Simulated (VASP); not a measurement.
# Mo in VASP: relaxation of the atoms with LDA

Aim: the relaxation of the atoms of Mo with LDA.

Program: VASP 6.6.1. These are calculated values, not measurements. Logs are shortened: lines on timing, memory, paths and dates and some standing lists are left out, and cuts for length are marked.

## Step 1: The cell of the first run

The cell holds a slab with vacuum, 5 atoms: a = 4.401 Å, b = 4.401 Å, c = 19.593 Å, α = 90.00°, β = 90.00°, γ = 120.00°.

## Step 2: Relaxation of the atoms, LDA

INCAR

```
PREC = Accurate ; ENCUT = 450
EDIFF = 1E-7 ; ISMEAR = -1
SIGMA = 0.1 ; LREAL = False
LASPH = True ; NELM = 120
ALGO = Normal ; ISIF = 2
LWAVE = False ; LCHARG = False
LDIPOL = True ; IDIPOL = 3
DIPOL = 0.5 0.5 0.500 ; IBRION = 2
NSW = 60 ; EDIFFG = -0.01
GGA_COMPAT = False ; NELMIN = 4
NELMDL = -8
```

KPOINTS

```
regular mesh
0
Gamma
  9 9 1
```

POSCAR

```
Mo
1.0
    4.4006566667      0.0000000000      0.0000000000
   -2.2003283334      3.8110804667      0.0000000000
    0.0000000000      0.0000000000     19.5931000000
Mo
5
Direct
    0.8333333330      0.1666666670      0.4083064671
    0.1666666670      0.8333333330      0.4541532334
    0.5000000000      0.5000000000      0.5000000000
    0.8333333330      0.1666666670      0.5458467666
    0.1666666670      0.8333333330      0.5916935329
```

Potentials or basis: VASP PAW LDA potentials, release 64 (Mo_sv).

On the command line:

```bash
$ cat potpaw_LDA.64/Mo_sv/POTCAR > POTCAR
$ mpirun -np 1 vasp_std > vasp.out
```

OUTCAR:

```text
PREC = Accurate
   ENCUT = 450
   EDIFF = 1E-7
   ISMEAR = -1
   LREAL = False
   LASPH = True
   NELM = 120
   ISIF = 2
   IBRION = 2
   NSW = 60
   EDIFFG = -0.01
   NELMIN = 4
   NELMDL = -8

 ion  position               nearest neighbor table
   1  0.833  0.167  0.408-   2 2.69   2 2.69   4 2.69   2 2.69   3 3.11   3 3.11   3 3.11
   2  0.167  0.833  0.454-   1 2.69   1 2.69   3 2.69   5 2.69   3 2.69   3 2.69   1 2.69   4 3.11
                             4 3.11   4 3.11
   3  0.500  0.500  0.500-   2 2.69   4 2.69   2 2.69   4 2.69   2 2.69   4 2.69   1 3.11   5 3.11
                             1 3.11   5 3.11   1 3.11   5 3.11
   4  0.833  0.167  0.546-   5 2.69   5 2.69   3 2.69   1 2.69   3 2.69   3 2.69   5 2.69   2 3.11
                             2 3.11   2 3.11
   5  0.167  0.833  0.592-   4 2.69   4 2.69   2 2.69   4 2.69   3 3.11   3 3.11   3 3.11

  LATTYP: Found a hexagonal cell.
 ALAT       =     4.4006566667
 C/A-ratio  =     4.4523127987

  Lattice vectors:

 A1 = (   4.4006566667,   0.0000000000,   0.0000000000)
 A2 = (  -2.2003283334,   3.8110804667,   0.0000000000)
 A3 = (   0.0000000000,   0.0000000000,  19.5931000000)

Analysis of symmetry for initial positions (statically):
=====================================================================
 Subroutine PRICEL returns:
 Original cell was already a primitive cell.

 Routine SETGRP: Setting up the symmetry group for a
 hexagonal supercell.

 Subroutine GETGRP returns: Found 12 space group operations
 (whereof  4 operations were pure point group operations)
 out of a pool of 24 trial point group operations.

The static configuration has the point symmetry C_2h.
 The point group associated with its full space group is D_3d.

Analysis of symmetry for dynamics (positions and initial velocities):
=====================================================================
 Subroutine PRICEL returns:
 Original cell was already a primitive cell.

 Routine SETGRP: Setting up the symmetry group for a
 hexagonal supercell.

 Subroutine GETGRP returns: Found 12 space group operations
 (whereof  4 operations were pure point group operations)
 out of a pool of 24 trial point group operations.

The dynamic configuration has the point symmetry C_2h.
 The point group associated with its full space group is D_3d.

 Subroutine INISYM returns: Found 12 space group operations
 (whereof  4 operations are pure point group operations),
 and found     1 'primitive' translations

----------------------------------------------------------------------------------------

                                     Primitive cell

  volume of cell :     328.6009

  direct lattice vectors                    reciprocal lattice vectors
     4.400656667  0.000000000  0.000000000     0.227238814  0.131196390  0.000000000
    -2.200328333  3.811080467  0.000000000     0.000000000  0.262392780  0.000000000
     0.000000000  0.000000000 19.593100000     0.000000000  0.000000000  0.051038376

  length of vectors
     4.400656667  4.400656667 19.593100000     0.262392780  0.262392780  0.051038376

  position of ions in fractional coordinates (direct lattice)
     0.833333333  0.166666667  0.408306467
     0.166666667  0.833333333  0.454153233
     0.500000000  0.500000000  0.500000000
     0.833333333  0.166666667  0.545846767
     0.166666667  0.833333333  0.591693533

  ion indices of the primitive-cell ions
   primitive index   ion index
                 1           1
                 2           2
                 3           3
                 4           4
                 5           5

----------------------------------------------------------------------------------------

[... 29 lines left out ...]
  0.333333 -0.000000  0.000000      6.000000
  0.444444 -0.000000  0.000000      6.000000
  0.111111  0.111111  0.000000      6.000000
  0.222222  0.111111  0.000000     12.000000
  0.333333  0.111111  0.000000     12.000000
  0.444444  0.111111  0.000000      6.000000
  0.222222  0.222222  0.000000      6.000000
  0.333333  0.222222  0.000000     12.000000
  0.333333  0.333333  0.000000      2.000000
   k-points           NKPTS =     12   k-points in BZ     NKDIM =     12   number of bands    NBANDS=     42
   number of dos      NEDOS =    301   number of ions     NIONS =      5
   total plane-waves  NPLWV = 126000
   dimension x,y,z NGX =    30 NGY =   30 NGZ =  140
   dimension x,y,z NGXF=    60 NGYF=   60 NGZF=  280
   ions per type =               5
   NGX,Y,Z   is equivalent  to a cutoff of  11.33, 11.33, 11.88 a.u.
   NGXF,Y,Z  is equivalent  to a cutoff of  22.67, 22.67, 23.76 a.u.
 SYSTEM =  unknown system
   PREC   = accura    normal or accurate (medium, high low for compatibility)
   ISTART =      0    job   : 0-new  1-cont  2-samecut
   ICHARG =      2    charge: 1-file 2-atom 10-const
   ISPIN  =      1    spin polarized calculation?
   LNONCOLLINEAR =      F non collinear calculations
   LSORBIT =      F    spin-orbit coupling
   LASPH  =      T    aspherical Exc in radial PAW
   ENCUT  =  450.0 eV  33.07 Ry    5.75 a.u.   7.61  7.61 33.89*2*pi/ulx,y,z
   NELM   =    120;   NELMIN=  4; NELMDL= -8     # of ELM steps
   EDIFF  = 0.1E-06   stopping-criterion for ELM
   LREAL  =      F    real-space projection
   EDIFFG = -.1E-01   stopping-criterion for IOM
   NSW    =     60    number of steps for IOM
   IBRION =      2    ionic relax: 0-MD 1-quasi-New 2-CG
   NFREE  =      1    steps in history (QN), initial steepest desc. (CG)
   ISIF   =      2    stress and relaxation
   ISYM   =      2    0-nonsym 1-usesym 2-fastsym
   POTIM  = 0.5000    time-step for ionic-motion
   TEBEG  =    0.0;   TEEND  =   0.0 temperature during run
   PSTRESS=    0.0 pullay stress
   NELECT =      70.0000    total number of electrons
   NUPDOWN=      -1.0000    fix difference up-down
   EMIN   =  10.00;   EMAX   =-10.00  energy-range for DOS
   EFERMI =   0.00;   METHOD = LEGACY
   ISMEAR =    -1;   SIGMA  =   0.10  broadening in eV -4-tet -1-fermi 0-gaus
   EFERMI_NEDOS =   21; number of points for ismear=-14 and -15
   IALGO  =     38    algorithm
   IMIX   =      4    mixing-type and parameters
     AMIX     =   0.40;   BMIX     =  1.00
     AMIX_MAG =   1.60;   BMIX_MAG =  1.00
  volume/ion in A,a.u.               =      65.72       443.50
  Fermi-wavevector in a.u.,A,eV,Ry     =   0.977728  1.847637 13.006509  0.955951
  Thomas-Fermi vector in A             =   2.108448
   LORBIT       =      0    0 simple, 1 ext, 2 COOP (PROOUT), +10 PAW based schemes
   GGA     = CA    functional components
   LHFCALC =     F    Hartree Fock is set to
   AEXX    =    0.0000 exact exchange contribution
   IVDW    =     0    specifies the selected vdW correction
   LEPSILON=     F    determine dielectric tensor
   LRPA    =     F    only Hartree local field effects (RPA)
 conjugate gradient relaxation of ions
 non-spin polarized calculation
  energy-cutoff  :      450.00
  volume of cell :      328.60
 maximum number of plane-waves:      7201
   NGX = 15   NGY = 15   NGZ = 67

--------------------------------------- Ionic step        1  -------------------------------------------

 number of electron      70.0000007 magnetization

 Free energy of the ion-electron system (eV)
  ---------------------------------------------------
  ext. energy  EPLUGINS =         0.00000000
  ---------------------------------------------------
  free energy    TOTEN  =       -52.63621479 eV

  energy without entropy =      -52.43465304  energy(sigma->0) =      -52.53543391

------------------------ aborting loop because EDIFF is reached ----------------------------------------

  FORCE on cell =-STRESS in cart. coord.  units (eV):
  Direction    XX          YY          ZZ          XY          YZ          ZX
  --------------------------------------------------------------------------------------
  -------------------------------------------------------------------------------------
  Total      -12.7656861    -12.7656861    -11.8311997      0.0000000      0.0000000     -0.0000000
  in kB      -62.2423505    -62.2423505    -57.6860241      0.0000000      0.0000000     -0.0000000
  external PRESSURE =     -60.7235750 kB  Pullay stress =       0.0000000 kB
[... 143 lines left out ...]
--------------------------------------- Ionic step        5  -------------------------------------------

 number of electron      70.0000010 magnetization

 dipolmoment           0.000000      0.000000     -0.000000 electrons x Angstroem

------------------------ aborting loop because EDIFF is reached ----------------------------------------

  FORCE on cell =-STRESS in cart. coord.  units (eV):
  Direction    XX          YY          ZZ          XY          YZ          ZX
  --------------------------------------------------------------------------------------
  -------------------------------------------------------------------------------------
  Total       -3.7001342     -3.7001342      0.1002003      0.0000000      0.0000000     -0.0000000
  in kB      -18.0409458    -18.0409458      0.4885522      0.0000000      0.0000000     -0.0000000
  external PRESSURE =     -11.8644464 kB  Pullay stress =       0.0000000 kB
[... 26 lines left out ...]
--------------------------------------- Ionic step        6  -------------------------------------------

 number of electron      70.0000011 magnetization

 dipolmoment           0.000000      0.000000      0.000000 electrons x Angstroem

 Free energy of the ion-electron system (eV)
  ---------------------------------------------------
  ext. energy  EPLUGINS =         0.00000000
  ---------------------------------------------------
  free energy    TOTEN  =       -53.55950153 eV

  energy without entropy =      -53.42166097  energy(sigma->0) =      -53.49058125

 E-fermi :  -0.0711     XC(G=0):  -4.3370

 val. band max:       -0.2115454981   @ k =   0.2222   0.1111   0.0000
 cond. band min:       0.0225813208   @ k =   0.3333   0.2222   0.0000
 fundamental gap:      0.2341268189
 Fermi energy:        -0.0710830751

 k-point     1 :       0.0000    0.0000    0.0000
  band No.  band energies     occupation
      1     -61.0461      2.00000
      2     -60.7586      2.00000
      3     -60.6244      2.00000
      4     -60.5923      2.00000
      5     -60.3735      2.00000
      6     -35.8811      2.00000
[... 529 lines left out ...]
     41       1.2406      0.00000
     42       1.7410      0.00000

------------------------ aborting loop because EDIFF is reached ----------------------------------------

 vacuum level on the upper side and lower side of the slab       (xc-potential included)        -0.126        -0.126

  FORCE on cell =-STRESS in cart. coord.  units (eV):
  Direction    XX          YY          ZZ          XY          YZ          ZX
  --------------------------------------------------------------------------------------
  -------------------------------------------------------------------------------------
  Total       -3.7998113     -3.7998113     -0.1145874      0.0000000      0.0000000     -0.0000000
  in kB      -18.5269465    -18.5269465     -0.5587000      0.0000000      0.0000000     -0.0000000
  external PRESSURE =     -12.5375310 kB  Pullay stress =       0.0000000 kB
[... 20 lines left out ...]
  FREE ENERGIE OF THE ION-ELECTRON SYSTEM (eV)
  ---------------------------------------------------
  free  energy   TOTEN  =       -53.5595015333 eV

  energy  without entropy=      -53.4216609655  energy(sigma->0) =      -53.49058125

 reached required accuracy - stopping structural energy minimisation

 vacuum level on the upper side and lower side of the slab         3.882         3.882
```

Wall time 16 min (1 thread of Oxide Virtual Turin-like, shared host); peak memory 0.28 GiB.

What came out:

* Free energy: -53.5595 eV
* Energy gained by relaxing: 184.7 meV/atom
* Ionic steps: 6
* Largest force after relaxing: 0.007 eV/Å
* Band gap on the k mesh: zero (bands 35 and 36 overlap by 0.05 eV)

Forces on the atoms (eV/Å):
```
Mo   0.000  0.000  0.007
Mo   0.000  0.000 -0.007
Mo   0.000  0.000  0.000
Mo   0.000  0.000  0.007
Mo   0.000  0.000 -0.007
```

The path:
```csv
step,energy change (eV),largest force (eV/Å),pressure (GPa)
1,0.0000,2.8754,-6.07
2,-0.7047,1.6917,-3.67
3,-0.9181,0.2831,-0.88
4,-0.9215,0.1126,-1.31
5,-0.9218,0.1600,-1.19
6,-0.9233,0.0074,-1.25
```

Final structure:
```yaml
crystal:
  lattice:
    - [4.40066, 0.00000, 0.00000]
    - [-2.20033, 3.81108, 0.00000]
    - [0.00000, 0.00000, 19.59310]
  atoms:
    - { symbol: Mo, position: [0.83333, 0.16667, 0.42110] }
    - { symbol: Mo, position: [0.16667, 0.83333, 0.45713] }
    - { symbol: Mo, position: [0.50000, 0.50000, 0.50000] }
    - { symbol: Mo, position: [0.83333, 0.16667, 0.54287] }
    - { symbol: Mo, position: [0.16667, 0.83333, 0.57890] }
```

Levels at points of the mesh, in eV from the Fermi level:
| k point | band 32 | band 33 | band 34 | band 35 | band 36 | band 37 | band 38 | band 39 |
| --- | --- | --- | --- | --- | --- | --- | --- | --- |
| (0.00, 0.00, 0.00) | -1.66 | -1.52 | -1.24 | -1.24 | 0.15 | 0.88 | 0.88 | 1.16 |

The gap in the log of VASP goes by the Fermi energy; the results here count the filled bands.